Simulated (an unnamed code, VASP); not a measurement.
HfO2 in VASP and in the unnamed code

The input POSCAR:

```
HfO2
1.0
    5.1150000000      0.0000000000      0.0000000000
    0.0000000000     -5.1150000000      0.0000000000
    0.0000000000      0.0000000000     -5.1150000000
Hf O
4 8
Direct
    0.0241923141      0.5241923141      0.5000000000
    0.5000000000      0.0000000000      0.5000000000
    0.5000000000      0.5000000000      0.0000000000
    0.0000000000      0.0000000000      0.0000000000
    0.2500000000      0.2500000000      0.2500000000
    0.7500000000      0.7500000000      0.2500000000
    0.7500000000      0.2500000000      0.7500000000
    0.2500000000      0.7500000000      0.7500000000
    0.7500000000      0.7500000000      0.7500000000
    0.2500000000      0.2500000000      0.7500000000
    0.2500000000      0.7500000000      0.2500000000
    0.7500000000      0.2500000000      0.2500000000
```

INCAR.step1

```
PREC     = Accurate       # precision mode
ENCUT    = 520            # plane-wave cutoff, eV
ISMEAR   = 0              # smearing method
SIGMA    = 0.05           # smearing width, eV
LREAL    = False          # projectors in reciprocal space
LASPH    = True           # aspherical terms in the spheres
NELM     = 80             # most SCF steps
NBANDS   = 56             # bands
GGA      = PE             # functional
ALGO     = Normal         # electronic algorithm
EDIFF    = 1E-4           # SCF threshold, eV
LWAVE    = True           # write WAVECAR
LCHARG   = False          # write CHGCAR
```

The input INCAR.step2:

```
PREC     = Accurate       # precision mode
ENCUT    = 520            # plane-wave cutoff, eV
EDIFF    = 1E-6           # SCF threshold, eV
ISMEAR   = 0              # smearing method
SIGMA    = 0.05           # smearing width, eV
LREAL    = False          # projectors in reciprocal space
LASPH    = True           # aspherical terms in the spheres
NELM     = 80             # most SCF steps
ALGO     = Normal         # electronic algorithm
ISIF     = 2              # what is computed and relaxed
LWAVE    = False          # write WAVECAR
LCHARG   = False          # write CHGCAR
METAGGA  = R2SCAN         # meta-GGA
LMIXTAU  = True         
NBANDS   = 56             # bands
ISTART   = 1
```

Contents of KPOINTS:

```
Automatic mesh
0
Gamma
  6 6 6
```

Input for the unnamed code:

```yaml
crystal:
  lattice:
    - [5.115, 0.0, 0.0]
    - [0.0, -5.115, 0.0]
    - [0.0, 0.0, -5.115]
  atoms:
    - { symbol: Hf, position: [0.0241923141, 0.5241923141, 0.5] }
    - { symbol: Hf, position: [0.5, 0.0, 0.5] }
    - { symbol: Hf, position: [0.5, 0.5, 0.0] }
    - { symbol: Hf, position: [0.0, 0.0, 0.0] }
    - { symbol: O, position: [0.25, 0.25, 0.25] }
    - { symbol: O, position: [0.75, 0.75, 0.25] }
    - { symbol: O, position: [0.75, 0.25, 0.75] }
    - { symbol: O, position: [0.25, 0.75, 0.75] }
    - { symbol: O, position: [0.75, 0.75, 0.75] }
    - { symbol: O, position: [0.25, 0.25, 0.75] }
    - { symbol: O, position: [0.25, 0.75, 0.25] }
    - { symbol: O, position: [0.75, 0.25, 0.25] }
basis:
  ecutwfc: 500
kpoints:
  mp_grid: { grid: [6, 6, 6] }
hamiltonian:
  xc: r2scan
scf:
  occupations: { method: gaussian, width: 0.05 }
output:
  forces: true
  stress: true
  eigenvalues: true
```

Alike in both runs: task single point; functional r2SCAN; k mesh 6 × 6 × 6; occupations gaussian, width 0.05 eV; no spin polarisation.

```csv
,VASP,unnamed code
version,VASP 6.6.1,unnamed code
potentials or method,"VASP PAW PBE potentials, release 64 (Hf_pv, O)","scalar-relativistic, plane waves, PAW"
plane-wave cutoff (eV),520,500
valence electrons in the cell,88,152
```

|  | VASP | unnamed code | unnamed code less VASP |
| --- | --- | --- | --- |
| gap on the k mesh at the Fermi level (eV) | 3.98 | 3.99 | +0.013 |
| least direct gap on the mesh (eV) | 3.98 | 3.99 | +0.013 |
| pressure (GPa) | -11.1 | -7.5 | +3.63 |
| traceless stress, the component that is largest in VASP (GPa) | -0.94 | -0.95 | -0.014 |
| rms of the force components (eV/Å) | 0.637 | 0.648 | +0.0112 |

VASP's potentials were made for PBE, not for r2SCAN. Atom by atom the forces differ by 0.021 eV/Å (rms over components). With one functional, cell and mesh, what is left measures potentials, basis and numerics. VASP's potentials hold 88 valence electrons a cell and the unnamed code's 152, so a difference there can come from the potentials and not from the codes.

Neither program's run includes spin-orbit coupling.

Time and hardware:

|  | VASP | unnamed code |
| --- | --- | --- |
| wall time | not given | 73 s |
| run on | 1 core | 2 threads |
| processor | Intel Xeon 6975P-C (Granite Rapids) | Intel Xeon Platinum 8259CL (Skylake/Cascade Lake) |
| launch command | `mpirun -np 1 vasp_std > vasp.out` | `dft run input.yaml --threads 2 --pin off --max-ram 5120MiB --backend cpu --events-out ev --progress --plain --runs-dir out` |

Each time is that of a single run on a shared host, so it is rough. A run may also have computed things that aren't shown. The unnamed code was a development build. These times show the scale of the cost.
